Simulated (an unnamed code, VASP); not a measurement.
# One calculation of H4C, two programs

```xyz
5
Lattice="-2.2527 2.3013 2.2527 2.2527 -2.3013 2.2527 2.2527 2.3013 -2.2527" Properties=species:S:1:pos:R:3 pbc="T T T"
H     1.6239    1.6727   -1.6239
H    -1.6239    1.6727    1.6239
H     1.6239   -1.6727    1.6239
H     0.6288    0.6287    0.6288
C     0.0000    0.0000    0.0000
```

Change from the starting cell: uniaxial_y strain +2.2%.

Alike in both runs: task single point; functional HSE06; k mesh 4 × 4 × 4; no spin polarisation.

```csv
,VASP,unnamed code
version,VASP 6.6.1,unnamed code
potentials or method,"VASP PAW PBE potentials, release 64 (H, C)","plane waves, PAW"
plane-wave cutoff (eV),520,420
occupations,"gaussian, width 0.01 eV",fixed
valence electrons in the cell,8,8
```

The unnamed code gave:

| Property | Result |
| --- | --- |
| gap on the k mesh at the Fermi level (eV) | 9.42 |
| pressure (GPa) | 0.6 |
| rms of the force components (eV/Å) | 0.021 |

Question: Estimate VASP's values.

Answer: gap on the k mesh at the Fermi level (eV): 9.42; pressure (GPa): 0.5; rms of the force components (eV/Å): 0.005.

Atom by atom the forces differ by 0.016 eV/Å (rms over components). The unnamed code's warnings: stress exchange threshold loose, stress scf threshold loose.

The k mesh is coarse, so the values compare programs but aren't converged.

Time and hardware:

|  | VASP | unnamed code |
| --- | --- | --- |
| wall time | not given | 7 s |
| run on | 1 core | 4 threads |
| processor | AMD EPYC 7R13 (Zen 3) | Arm Neoverse V1 |
| launch command | `mpirun -np 1 vasp_std > vasp.out` | `dft run input.yaml --threads 4 --pin off --max-ram 4608MiB --backend cpu --events-out ev --progress --plain --runs-dir out` |

Each time is that of a single run on a shared host, so it is rough. A run may also have computed things that aren't shown. The unnamed code was a development build.
